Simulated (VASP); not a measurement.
# GaSb (F-43m) in VASP: single point with PBE

Aim: the single point of GaSb with PBE.

Program: VASP 6.6.1. These are calculated values, not measurements. Logs are shortened: lines on timing, memory, paths and dates and some standing lists are left out, and cuts for length are marked.

## 1. The cell of the first run

It takes space group F-43m (No. 216, cubic). The conventional cell has a = 6.214 Å, b = 6.214 Å, c = 6.214 Å, α = 90.00°, β = 90.00°, γ = 90.00°. Within 3.5 Å of Ga (site symmetry -43m) lie 4 Sb at 2.69 Å. Within 3.5 Å of Sb (site symmetry -43m) lie 4 Ga at 2.69 Å.

## 2. Single point, PBE

Input file POSCAR:

```
GaSb
1.0
    0.0000000000      3.1070294911      3.1070294911
    3.1070294911      0.0000000000      3.1070294911
    3.1070294911      3.1070294911      0.0000000000
Ga Sb
1 1
Direct
    0.0000000000      0.0000000000      0.0000000000
    0.2500000000      0.2500000000      0.2500000000
```

Input file INCAR.step1:

```
SYSTEM = GaSb
PREC = Accurate
ENCUT = 400
EDIFF = 1E-6
ISMEAR = 0
SIGMA = 0.1
LREAL = .False.
LASPH = .True.
NELM = 120
ALGO = Normal
ISIF = 2
LWAVE = .False.
LCHARG = .True.
GGA = PE
NBANDS = 16
GGA_COMPAT = .False.
NEDOS = 2001
LORBIT = 11
```

Input file KPOINTS.step1:

```
Automatic mesh
0
Gamma
  12 12 12
  0 0 0
```

Input file INCAR.step2:

```
SYSTEM = GaSb
PREC = Accurate
ENCUT = 400
EDIFF = 1E-6
ISMEAR = -5
SIGMA = 0.1
LREAL = .False.
LASPH = .True.
NELM = 120
ALGO = Normal
ISIF = 2
LWAVE = .False.
LCHARG = .False.
GGA = PE
LORBIT = 11
NBANDS = 16
NEDOS = 2001
ICHARG = 11
GGA_COMPAT = .False.
```

Input file KPOINTS.step2:

```
Automatic mesh
0
Gamma
  18 18 18
  0 0 0
```

Potentials or basis: VASP PAW PBE potentials, release 64 (Ga_d, Sb).

On the command line:

```
$ cat potpaw_PBE.64/Ga_d/POTCAR potpaw_PBE.64/Sb/POTCAR > POTCAR
$ cp INCAR.step1 INCAR
$ cp KPOINTS.step1 KPOINTS
$ mpirun -np 1 vasp_std > vasp.out
$ cp INCAR.step2 INCAR
$ cp KPOINTS.step2 KPOINTS
$ mpirun -np 1 vasp_std > vasp.out
```

OUTCAR:

```text
SYSTEM = GaSb
   PREC = Accurate
   ENCUT = 400
   EDIFF = 1E-6
   ISMEAR = -5
   LREAL = .False.
   LASPH = .True.
   NELM = 120
   ISIF = 2
   GGA = PE
   LORBIT = 11
   ICHARG = 11

 ion  position               nearest neighbor table
   1  0.000  0.000  0.000-   2 2.69   2 2.69   2 2.69   2 2.69
   2  0.250  0.250  0.250-   1 2.69   1 2.69   1 2.69   1 2.69

  LATTYP: Found a face centered cubic cell.
 ALAT       =     6.2140589822

  Lattice vectors:

 A1 = (   0.0000000000,   3.1070294911,   3.1070294911)
 A2 = (   3.1070294911,   0.0000000000,   3.1070294911)
 A3 = (   3.1070294911,   3.1070294911,   0.0000000000)

Analysis of symmetry for initial positions (statically):
=====================================================================
 Subroutine PRICEL returns:
 Original cell was already a primitive cell.

 Routine SETGRP: Setting up the symmetry group for a
 face centered cubic supercell.

 Subroutine GETGRP returns: Found 24 space group operations
 (whereof 24 operations were pure point group operations)
 out of a pool of 48 trial point group operations.

The static configuration has the point symmetry T_d .

Analysis of symmetry for dynamics (positions and initial velocities):
=====================================================================
 Subroutine PRICEL returns:
 Original cell was already a primitive cell.

 Routine SETGRP: Setting up the symmetry group for a
 face centered cubic supercell.

 Subroutine GETGRP returns: Found 24 space group operations
 (whereof 24 operations were pure point group operations)
 out of a pool of 48 trial point group operations.

The dynamic configuration has the point symmetry T_d .

 Subroutine INISYM returns: Found 24 space group operations
 (whereof 24 operations are pure point group operations),
 and found     1 'primitive' translations

----------------------------------------------------------------------------------------

                                     Primitive cell

  volume of cell :      59.9882

  direct lattice vectors                    reciprocal lattice vectors
     0.000000000  3.107029491  3.107029491    -0.160925412  0.160925412  0.160925412
     3.107029491  0.000000000  3.107029491     0.160925412 -0.160925412  0.160925412
     3.107029491  3.107029491  0.000000000     0.160925412  0.160925412 -0.160925412

  length of vectors
     4.394003245  4.394003245  4.394003245     0.278730989  0.278730989  0.278730989

[... 89 lines left out ...]
   ISYM   =      2    0-nonsym 1-usesym 2-fastsym
   POTIM  = 0.5000    time-step for ionic-motion
   TEBEG  =    0.0;   TEEND  =   0.0 temperature during run
   PSTRESS=    0.0 pullay stress
   NELECT =      18.0000    total number of electrons
   NUPDOWN=      -1.0000    fix difference up-down
   EMIN   =  10.00;   EMAX   =-10.00  energy-range for DOS
   EFERMI =   0.00;   METHOD = LEGACY
   ISMEAR =    -5;   SIGMA  =   0.10  broadening in eV -4-tet -1-fermi 0-gaus
   EFERMI_NEDOS =   21; number of points for ismear=-14 and -15
   IALGO  =     38    algorithm
   IMIX   =      4    mixing-type and parameters
     AMIX     =   0.40;   BMIX     =  1.00
     AMIX_MAG =   1.60;   BMIX_MAG =  1.00
  volume/ion in A,a.u.               =      29.99       202.41
  Fermi-wavevector in a.u.,A,eV,Ry     =   1.095999  2.071138 16.343516  1.201215
  Thomas-Fermi vector in A             =   2.232333
   LORBIT       =     11    0 simple, 1 ext, 2 COOP (PROOUT), +10 PAW based schemes
   GGA     = PE    functional components
   LHFCALC =     F    Hartree Fock is set to
   AEXX    =    0.0000 exact exchange contribution
   IVDW    =     0    specifies the selected vdW correction
   LEPSILON=     F    determine dielectric tensor
   LRPA    =     F    only Hartree local field effects (RPA)
 non-spin polarized calculation
 Fermi weights with tetrahedron method with Bloechl corrections
  energy-cutoff  :      400.00
  volume of cell :       59.99
 maximum number of plane-waves:      1113
 NGX is ok and might be reduce to    30

 number of electron      18.0000017 magnetization

 Free energy of the ion-electron system (eV)
  ---------------------------------------------------
  ext. energy  EPLUGINS =         0.00000000
  ---------------------------------------------------
  free energy    TOTEN  =        -7.37177949 eV

  energy without entropy =       -7.37177949  energy(sigma->0) =       -7.37177949

 E-fermi :   4.4041     XC(G=0):  -8.8868

 val. band max:        4.4035156175   @ k =   0.0000   0.0000   0.0000
 cond. band min:       4.4035159669   @ k =   0.0000   0.0000   0.0000
 fundamental gap:      0.0000003493
 Fermi energy:         4.4040605885

 k-point     1 :       0.0000    0.0000    0.0000
  band No.  band energies     occupation
      1     -10.5430      2.00000
      2     -10.5430      2.00000
      3     -10.5430      2.00000
      4     -10.4993      2.00000
      5     -10.4993      2.00000
      6      -6.7584      2.00000
[... 433 lines left out ...]
      3     -10.5376      2.00000
      4     -10.5003      2.00000
      5     -10.4994      2.00000
      6      -6.1941      2.00000
[... 8 lines left out ...]
     15      11.6687      0.00000
     16      12.4367      0.00000

 [... further k-points ...]

------------------------ aborting loop because EDIFF is reached ----------------------------------------

  FORCE on cell =-STRESS in cart. coord.  units (eV):
  Direction    XX          YY          ZZ          XY          YZ          ZX
  --------------------------------------------------------------------------------------
  -------------------------------------------------------------------------------------
  Total       -0.0707462     -0.0707462     -0.0707462      0.0000000      0.0000000     -0.0000000
  in kB       -1.8895025     -1.8895025     -1.8895025      0.0000000      0.0000000     -0.0000000
  external PRESSURE =      -1.8895025 kB  Pullay stress =       0.0000000 kB

 VOLUME and BASIS-vectors are now :
 -----------------------------------------------------------------------------
  energy-cutoff  :      400.00
  volume of cell :       59.99
      direct lattice vectors                 reciprocal lattice vectors
     0.000000000  3.107029491  3.107029491    -0.160925412  0.160925412  0.160925412
     3.107029491  0.000000000  3.107029491     0.160925412 -0.160925412  0.160925412
     3.107029491  3.107029491  0.000000000     0.160925412  0.160925412 -0.160925412

 POSITION                                       TOTAL-FORCE (eV/Angst)
 -----------------------------------------------------------------------------------
      0.00000      0.00000      0.00000         0.000000      0.000000      0.000000
      1.55351      1.55351      1.55351        -0.000000     -0.000000     -0.000000
 -----------------------------------------------------------------------------------
    total drift:                               -0.000000     -0.000000     -0.000000

  FREE ENERGIE OF THE ION-ELECTRON SYSTEM (eV)
  ---------------------------------------------------
  free  energy   TOTEN  =        -7.3717794880 eV

  energy  without entropy=       -7.3717794880  energy(sigma->0) =       -7.37177949

 total charge

# of ion       s       p       d       tot
------------------------------------------
    1        0.913   0.722   9.957  11.592
    2        1.135   1.311   0.025   2.470
--------------------------------------------------
tot          2.047   2.033   9.982  14.062
```

OSZICAR.step1:

```text
N       E                     dE             d eps       ncg     rms          rms(c)
DAV:   1     0.755865833646E+02    0.75587E+02   -0.75229E+03  2336   0.116E+03
DAV:   2    -0.163089529921E+01   -0.77217E+02   -0.74081E+02  2784   0.265E+02
DAV:   3    -0.732179463182E+01   -0.56909E+01   -0.56815E+01  2712   0.607E+01
DAV:   4    -0.741729930823E+01   -0.95505E-01   -0.95497E-01  2928   0.881E+00
DAV:   5    -0.741951006774E+01   -0.22108E-02   -0.22107E-02  2864   0.118E+00    0.301E+00
DAV:   6    -0.738098231229E+01    0.38528E-01   -0.61260E-02  3264   0.373E+00    0.179E+00
DAV:   7    -0.737036609849E+01    0.10616E-01   -0.33989E-02  2704   0.146E+00    0.341E-01
DAV:   8    -0.737131948537E+01   -0.95339E-03   -0.42030E-03  3040   0.718E-01    0.725E-02
DAV:   9    -0.737179389825E+01   -0.47441E-03   -0.62760E-04  2704   0.195E-01    0.301E-02
DAV:  10    -0.737184684738E+01   -0.52949E-04   -0.55057E-05  2928   0.418E-02    0.886E-03
DAV:  11    -0.737186099718E+01   -0.14150E-04   -0.20898E-05  2664   0.317E-02    0.568E-03
DAV:  12    -0.737186209586E+01   -0.10987E-05   -0.18548E-06  2920   0.785E-03    0.171E-03
DAV:  13    -0.737186184246E+01    0.25340E-06   -0.89765E-08  1792   0.322E-03
   1 F= -.73718618E+01 E0= -.73717934E+01  d E =-.136850E-03
```

It took 1.7 min on 1 thread of Intel Xeon 8481C, shared host; peak memory 0.26 GiB.

What came out:

```yaml
Valence_electrons_inside_the_program's_atomic_spheres: Ga 11.59; Sb 2.47
```

Caveat: spin-orbit coupling is left out, which moves the levels of the heavy elements.
